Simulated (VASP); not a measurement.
# CoO (Pm-3m) in VASP: relaxation of cell and atoms with PBE+U

Aim: the relaxation of cell and atoms of CoO with PBE+U.

Everything below comes from runs of VASP 6.6.1. Logs are shortened: lines on timing, memory, paths and dates and some standing lists are left out, and cuts for length are marked.

### Step 1. The cell of the first run

The structure is cubic, space group Pm-3m (No. 221). The conventional cell has a = 2.661 Å, b = 2.661 Å, c = 2.661 Å, α = 90.00°, β = 90.00°, γ = 90.00°. Within 3.0 Å of Co (site symmetry m-3m) lie 8 O at 2.30 Å and 6 Co at 2.66 Å. O (site symmetry m-3m) has 8 Co at 2.30 Å and 6 O at 2.66 Å within 3.0 Å.

### Step 2. Relaxation of cell and atoms, PBE+U

Contents of INCAR:

```
SYSTEM = CoO
PREC = Accurate ; ENCUT = 700
EDIFF = 1E-7 ; ISMEAR = 0
SIGMA = 0.02 ; LREAL = .False.
LASPH = .True. ; NELM = 200
ALGO = Normal ; ISIF = 3
LWAVE = .False. ; LCHARG = .False.
LMAXMIX = 4 ; LDAU = .True.
LDAUTYPE = 2 ; LDAUL = 2 -1
LDAUU = 3.32 0 ; LDAUJ = 0 0
LDAUPRINT = 1 ; GGA = PE
IBRION = 2 ; NSW = 80
EDIFFG = -0.01 ; GGA_COMPAT = .False.
NELMIN = 4
```

Contents of KPOINTS:

```
regular mesh
0
Gamma
  10 10 10
  0 0 0
```

Contents of POSCAR:

```
CoO
1.0
    2.6612513074      0.0000000000      0.0000000000
    0.0000000000      2.6612513074      0.0000000000
    0.0000000000      0.0000000000      2.6612513074
Co O
1 1
Direct
    0.0000000000      0.0000000000      0.0000000000
    0.5000000000      0.5000000000      0.5000000000
```

Potentials or basis: VASP PAW PBE potentials, release 64 (Co_sv, O).

Launch:

```sh
> cat potpaw_PBE.64/Co_sv/POTCAR potpaw_PBE.64/O/POTCAR > POTCAR
> mpirun -np 1 vasp_std > vasp.out
```

OUTCAR:

```text
SYSTEM = CoO
   PREC = Accurate
   ENCUT = 700
   EDIFF = 1E-7
   ISMEAR = 0
   LREAL = .False.
   LASPH = .True.
   NELM = 200
   ISIF = 3
   GGA = PE
   IBRION = 2
   NSW = 80
   EDIFFG = -0.01
   NELMIN = 4

 ion  position               nearest neighbor table
   1  0.000  0.000  0.000-
   2  0.500  0.500  0.500-

  LATTYP: Found a simple cubic cell.
 ALAT       =     2.6612513074

  Lattice vectors:

 A1 = (   2.6612513074,   0.0000000000,   0.0000000000)
 A2 = (   0.0000000000,   2.6612513074,   0.0000000000)
 A3 = (   0.0000000000,   0.0000000000,   2.6612513074)

Analysis of symmetry for initial positions (statically):
=====================================================================
 Subroutine PRICEL returns:
 Original cell was already a primitive cell.

 Routine SETGRP: Setting up the symmetry group for a
 simple cubic supercell.

 Subroutine GETGRP returns: Found 48 space group operations
 (whereof 48 operations were pure point group operations)
 out of a pool of 48 trial point group operations.

The static configuration has the point symmetry O_h .

Analysis of symmetry for dynamics (positions and initial velocities):
=====================================================================
 Subroutine PRICEL returns:
 Original cell was already a primitive cell.

 Routine SETGRP: Setting up the symmetry group for a
 simple cubic supercell.

 Subroutine GETGRP returns: Found 48 space group operations
 (whereof 48 operations were pure point group operations)
 out of a pool of 48 trial point group operations.

The dynamic configuration has the point symmetry O_h .

 Subroutine INISYM returns: Found 48 space group operations
 (whereof 48 operations are pure point group operations),
 and found     1 'primitive' translations

----------------------------------------------------------------------------------------

                                     Primitive cell

  volume of cell :      18.8477

  direct lattice vectors                    reciprocal lattice vectors
     2.661251307  0.000000000  0.000000000     0.375763085  0.000000000  0.000000000
     0.000000000  2.661251307  0.000000000     0.000000000  0.375763085  0.000000000
     0.000000000  0.000000000  2.661251307     0.000000000  0.000000000  0.375763085

  length of vectors
     2.661251307  2.661251307  2.661251307     0.375763085  0.375763085  0.375763085

  position of ions in fractional coordinates (direct lattice)
     0.000000000  0.000000000  0.000000000
     0.500000000  0.500000000  0.500000000

  ion indices of the primitive-cell ions
   primitive index   ion index
                 1           1
                 2           2

----------------------------------------------------------------------------------------

 KPOINTS: regular mesh

Automatic generation of k-mesh.
 Grid dimensions read from file:
 generate k-points for:   10   10   10

 Generating k-lattice:

  Cartesian coordinates                     Fractional coordinates (reciprocal lattice)
     0.037576308  0.000000000  0.000000000     0.100000000  0.000000000  0.000000000
     0.000000000  0.037576308  0.000000000     0.000000000  0.100000000  0.000000000
     0.000000000  0.000000000  0.037576308     0.000000000  0.000000000  0.100000000

  Length of vectors
     0.037576308  0.037576308  0.037576308

  Shift w.r.t. Gamma in fractional coordinates (k-lattice)
     0.000000000  0.000000000  0.000000000

 Subroutine IBZKPT returns following result:
 ===========================================

 Found     56 irreducible k-points:

 Following reciprocal coordinates:
            Coordinates               Weight
  0.000000  0.000000  0.000000      1.000000
  0.100000  0.000000  0.000000      6.000000
  0.200000  0.000000  0.000000      6.000000
  0.300000  0.000000  0.000000      6.000000
  0.400000  0.000000  0.000000      6.000000
  0.500000  0.000000  0.000000      3.000000
[... 16 lines left out ...]
  0.200000  0.100000  0.100000     24.000000
  0.300000  0.100000  0.100000     24.000000
 [... further k-points ...]
   k-points           NKPTS =     56   k-points in BZ     NKDIM =     56   number of bands    NBANDS=     15
   number of dos      NEDOS =    301   number of ions     NIONS =      2
   total plane-waves  NPLWV =  13824
   dimension x,y,z NGX =    24 NGY =   24 NGZ =   24
   dimension x,y,z NGXF=    48 NGYF=   48 NGZF=   48
   ions per type =               1   1
   NGX,Y,Z   is equivalent  to a cutoff of  14.99, 14.99, 14.99 a.u.
   NGXF,Y,Z  is equivalent  to a cutoff of  29.99, 29.99, 29.99 a.u.
 SYSTEM =  CoO
   PREC   = accura    normal or accurate (medium, high low for compatibility)
   ISTART =      0    job   : 0-new  1-cont  2-samecut
   ICHARG =      2    charge: 1-file 2-atom 10-const
   ISPIN  =      1    spin polarized calculation?
   LNONCOLLINEAR =      F non collinear calculations
   LSORBIT =      F    spin-orbit coupling
   LASPH  =      T    aspherical Exc in radial PAW
   ENCUT  =  700.0 eV  51.45 Ry    7.17 a.u.   5.74  5.74  5.74*2*pi/ulx,y,z
   NELM   =    200;   NELMIN=  4; NELMDL= -5     # of ELM steps
   EDIFF  = 0.1E-06   stopping-criterion for ELM
   LREAL  =      F    real-space projection
   EDIFFG = -.1E-01   stopping-criterion for IOM
   NSW    =     80    number of steps for IOM
   IBRION =      2    ionic relax: 0-MD 1-quasi-New 2-CG
   NFREE  =      1    steps in history (QN), initial steepest desc. (CG)
   ISIF   =      3    stress and relaxation
   ISYM   =      2    0-nonsym 1-usesym 2-fastsym
   POTIM  = 0.5000    time-step for ionic-motion
   TEBEG  =    0.0;   TEEND  =   0.0 temperature during run
   PSTRESS=    0.0 pullay stress
   NELECT =      23.0000    total number of electrons
   NUPDOWN=      -1.0000    fix difference up-down
   EMIN   =  10.00;   EMAX   =-10.00  energy-range for DOS
   EFERMI =   0.00;   METHOD = LEGACY
   ISMEAR =     0;   SIGMA  =   0.02  broadening in eV -4-tet -1-fermi 0-gaus
   EFERMI_NEDOS =   21; number of points for ismear=-14 and -15
   IALGO  =     38    algorithm
   IMIX   =      4    mixing-type and parameters
     AMIX     =   0.40;   BMIX     =  1.00
     AMIX_MAG =   1.60;   BMIX_MAG =  1.00
  volume/ion in A,a.u.               =       9.42        63.60
  Fermi-wavevector in a.u.,A,eV,Ry     =   1.749437  3.305956 41.641020  3.060529
  Thomas-Fermi vector in A             =   2.820350
   LORBIT       =      0    0 simple, 1 ext, 2 COOP (PROOUT), +10 PAW based schemes
 LDA+U is selected, type is set to LDAUTYPE =  2
   angular momentum for each species LDAUL =     2   -1
   U (eV)           for each species LDAUU =   3.3  0.0
   J (eV)           for each species LDAUJ =   0.0  0.0
   GGA     = PE    functional components
   LHFCALC =     F    Hartree Fock is set to
   AEXX    =    0.0000 exact exchange contribution
   IVDW    =     0    specifies the selected vdW correction
   LEPSILON=     F    determine dielectric tensor
   LRPA    =     F    only Hartree local field effects (RPA)
 conjugate gradient relaxation of ions
 non-spin polarized calculation
 Gauss-broadening in eV      SIGMA  =   0.02
  energy-cutoff  :      700.00
  volume of cell :       18.85
 maximum number of plane-waves:       840
 NGX is ok and might be reduce to    24
   NGX = 11   NGY = 11   NGZ = 11

--------------------------------------- Ionic step        1  -------------------------------------------

 number of electron      22.9999969 magnetization

 Free energy of the ion-electron system (eV)
  ---------------------------------------------------
  ext. energy  EPLUGINS =         0.00000000
  ---------------------------------------------------
  free energy    TOTEN  =        -8.35937134 eV

  energy without entropy =       -8.35892922  energy(sigma->0) =       -8.35915028

 E-fermi :   8.6246     XC(G=0): -12.9566

 val. band max:        8.6182657095   @ k =   0.3000   0.0000   0.0000
 cond. band min:       8.6287626985   @ k =   0.5000   0.2000   0.0000
 fundamental gap:      0.0104969890
 Fermi energy:         8.6246020306

 k-point     1 :       0.0000    0.0000    0.0000
  band No.  band energies     occupation
      1     -85.5768      2.00000
      2     -48.8542      2.00000
      3     -48.8542      2.00000
      4     -48.8542      2.00000
      5     -11.2635      2.00000
      6       5.4993      2.00000
      7       5.4993      2.00000
      8       5.9539      2.00000
      9       5.9539      2.00000
     10       5.9539      2.00000
     11       8.5641      1.99998
     12       8.5641      1.99998
     13       8.5641      1.99998
     14       9.5579      0.00000
     15      24.1075      0.00000
[... 472 lines left out ...]
 POSITION                                       TOTAL-FORCE (eV/Angst)
 -----------------------------------------------------------------------------------
      0.00000      0.00000      0.00000         0.000000      0.000000      0.000000
      1.25319      1.25319      1.25319        -0.000000      0.000000      0.000000
 -----------------------------------------------------------------------------------
    total drift:                                0.000000      0.000000     -0.000000

  FREE ENERGIE OF THE ION-ELECTRON SYSTEM (eV)
  ---------------------------------------------------
  free  energy   TOTEN  =        -8.4645110286 eV

  energy  without entropy=       -8.4638920129  energy(sigma->0) =       -8.46420152

atom =   1  type =  1  l = 2

 onsite density matrix

spin component  1

  0.5737 -0.0000  0.0000 -0.0000  0.0000
 -0.0000  0.5737  0.0000 -0.0000 -0.0000
  0.0000  0.0000  0.8695  0.0000 -0.0000
 -0.0000 -0.0000  0.0000  0.5737  0.0000
  0.0000 -0.0000 -0.0000  0.0000  0.8695

spin component  2

  0.5737 -0.0000  0.0000 -0.0000  0.0000
 -0.0000  0.5737  0.0000 -0.0000 -0.0000
  0.0000  0.0000  0.8695  0.0000 -0.0000
 -0.0000 -0.0000  0.0000  0.5737  0.0000
  0.0000 -0.0000 -0.0000  0.0000  0.8695

 occupancies and eigenvectors

  o =  0.5737  v =  0.0000  0.9991  0.0000 -0.0433  0.0000  0.0000  0.0000  0.0000  0.0000  0.0000      0.0000  0.0000  0.0000  0.0000  0.0000  0.0000  0.0000  0.0000  0.0000  0.0000
  o =  0.5737  v =  0.0000  0.0433  0.0000  0.9991 -0.0000  0.0000  0.0000  0.0000  0.0000  0.0000      0.0000  0.0000  0.0000  0.0000  0.0000  0.0000  0.0000  0.0000  0.0000  0.0000
  o =  0.5737  v =  0.0000  0.0000  0.0000  0.0000  0.0000  0.0000  0.9991  0.0000 -0.0433  0.0000      0.0000  0.0000  0.0000  0.0000  0.0000  0.0000  0.0000  0.0000  0.0000  0.0000
  o =  0.5737  v =  0.0000  0.0000  0.0000  0.0000  0.0000  0.0000  0.0433  0.0000  0.9991 -0.0000      0.0000  0.0000  0.0000  0.0000  0.0000  0.0000  0.0000  0.0000  0.0000  0.0000
  o =  0.5737  v =  0.0000  0.0000  0.0000  0.0000  0.0000  1.0000  0.0000  0.0000  0.0000  0.0000      0.0000  0.0000  0.0000  0.0000  0.0000  0.0000  0.0000  0.0000  0.0000  0.0000
  o =  0.5737  v =  1.0000  0.0000  0.0000  0.0000  0.0000  0.0000  0.0000  0.0000  0.0000  0.0000      0.0000  0.0000  0.0000  0.0000  0.0000  0.0000  0.0000  0.0000  0.0000  0.0000
  o =  0.8695  v =  0.0000  0.0000  0.0000  0.0000  0.0000  0.0000 -0.0000  0.9898 -0.0000  0.1427      0.0000  0.0000  0.0000  0.0000  0.0000  0.0000  0.0000  0.0000  0.0000  0.0000
  o =  0.8695  v =  0.0000 -0.0000  0.9898 -0.0000  0.1427  0.0000  0.0000  0.0000  0.0000  0.0000      0.0000  0.0000  0.0000  0.0000  0.0000  0.0000  0.0000  0.0000  0.0000  0.0000
  o =  0.8695  v =  0.0000  0.0000  0.0000  0.0000  0.0000  0.0000  0.0000  0.1427 -0.0000 -0.9898      0.0000  0.0000  0.0000  0.0000  0.0000  0.0000  0.0000  0.0000  0.0000  0.0000
  o =  0.8695  v =  0.0000  0.0000  0.1427 -0.0000 -0.9898  0.0000  0.0000  0.0000  0.0000  0.0000      0.0000  0.0000  0.0000  0.0000  0.0000  0.0000  0.0000  0.0000  0.0000  0.0000

--------------------------------------- Ionic step        3  -------------------------------------------

 number of electron      23.0000037 magnetization

 Free energy of the ion-electron system (eV)
  ---------------------------------------------------
  ext. energy  EPLUGINS =         0.00000000
  ---------------------------------------------------
  free energy    TOTEN  =        -8.50957574 eV

  energy without entropy =       -8.50888324  energy(sigma->0) =       -8.50922949

 E-fermi :  10.5076     XC(G=0): -13.6938

 val. band max:       10.5056162725   @ k =   0.5000   0.0000   0.0000
 cond. band min:      10.5297382101   @ k =   0.1000   0.0000   0.0000
 fundamental gap:      0.0241219376
 Fermi energy:        10.5075552191

 k-point     1 :       0.0000    0.0000    0.0000
  band No.  band energies     occupation
      1     -83.8042      2.00000
      2     -47.0671      2.00000
      3     -47.0671      2.00000
      4     -47.0671      2.00000
      5     -10.4983      2.00000
      6       6.9040      2.00000
      7       6.9040      2.00000
      8       7.3810      2.00000
      9       7.3810      2.00000
     10       7.3810      2.00000
     11      10.4011      2.00000
     12      10.4011      2.00000
     13      10.4011      2.00000
     14      12.2081      0.00000
     15      26.6935      0.00000
[... 436 lines left out ...]
 POSITION                                       TOTAL-FORCE (eV/Angst)
 -----------------------------------------------------------------------------------
      0.00000      0.00000      0.00000         0.000000      0.000000      0.000000
      1.27903      1.27903      1.27903        -0.000000      0.000000      0.000000
 -----------------------------------------------------------------------------------
    total drift:                                0.000000      0.000000     -0.000000

  FREE ENERGIE OF THE ION-ELECTRON SYSTEM (eV)
  ---------------------------------------------------
  free  energy   TOTEN  =        -8.5095757426 eV

  energy  without entropy=       -8.5088832362  energy(sigma->0) =       -8.50922949

 reached required accuracy - stopping structural energy minimisation
```

It took 22 s on 1 thread of Intel Xeon 6975P-C (Granite Rapids), shared host; peak memory 0.15 GiB.

Results:

```
Free energy                           : -8.5096 eV
Relaxed volume                        : 8.37 Å³/atom
Relaxed cell                          : a = 2.558 Å, b = 2.558 Å, c = 2.558 Å, α = 90.00°, β = 90.00°, γ = 90.00°
Space group after relaxing (to 0.1 Å) : Pm-3m (No. 221)
Energy gained by relaxing             : 75.1 meV/atom
Ionic steps                           : 3
Pressure after relaxing               : -0.1 GPa
Band gap on the k mesh                : zero (an odd number of electrons rules out a gap without spin polarisation)
```

Step by step:
| step | energy change (eV) | largest force (eV/Å) | pressure (GPa) | volume (Å³) |
| --- | --- | --- | --- | --- |
| 1 | 0.0000 | 0.0000 | -20.51 | 18.85 |
| 2 | -0.1051 | 0.0000 | 15.46 | 15.75 |
| 3 | -0.1502 | 0.0000 | -0.07 | 16.74 |

Final structure:
```xyz
2
Lattice="2.5581 0.0000 0.0000 0.0000 2.5581 0.0000 0.0000 0.0000 2.5581" Properties=species:S:1:pos:R:3 pbc="T T T"
Co    0.0000    0.0000    0.0000
O     1.2790    1.2790    1.2790
```

Levels at points of the mesh, in eV from the Fermi level:
| k point | band 8 | band 9 | band 10 | band 11 | band 12 | band 13 | band 14 | band 15 |
| --- | --- | --- | --- | --- | --- | --- | --- | --- |
| (0.00, 0.00, 0.00) | -3.13 | -3.13 | -3.13 | -0.11 | -0.11 | -0.11 | 1.70 | 16.19 |
| (0.50, 0.00, 0.00) | -4.00 | -3.17 | -0.53 | 0.00 | 1.10 | 1.10 | 7.09 | 9.17 |
| (0.50, 0.50, 0.00) | -3.07 | -2.20 | -1.03 | -0.86 | -0.86 | -0.32 | 7.01 | 12.18 |
| (0.50, 0.50, 0.50) | -7.27 | -0.27 | -0.27 | 1.44 | 1.44 | 1.44 | 7.57 | 7.57 |

Eigenvalues of the final occupation matrices:
| site | spin | trace | eigenvalues |
| --- | --- | --- | --- |
| site 1 d | 1 | 3.46 | 0.57 0.57 0.57 0.87 0.87 |
| site 1 d | 2 | 3.46 | 0.57 0.57 0.57 0.87 0.87 |

Caveat: an odd number of electrons without spin polarisation forces a metal; a magnetic or distorted state may lie lower; the run has no spin polarisation; U without spin polarisation on a metal has little footing.

The gap in the log of VASP goes by the Fermi energy; the results here count the filled bands.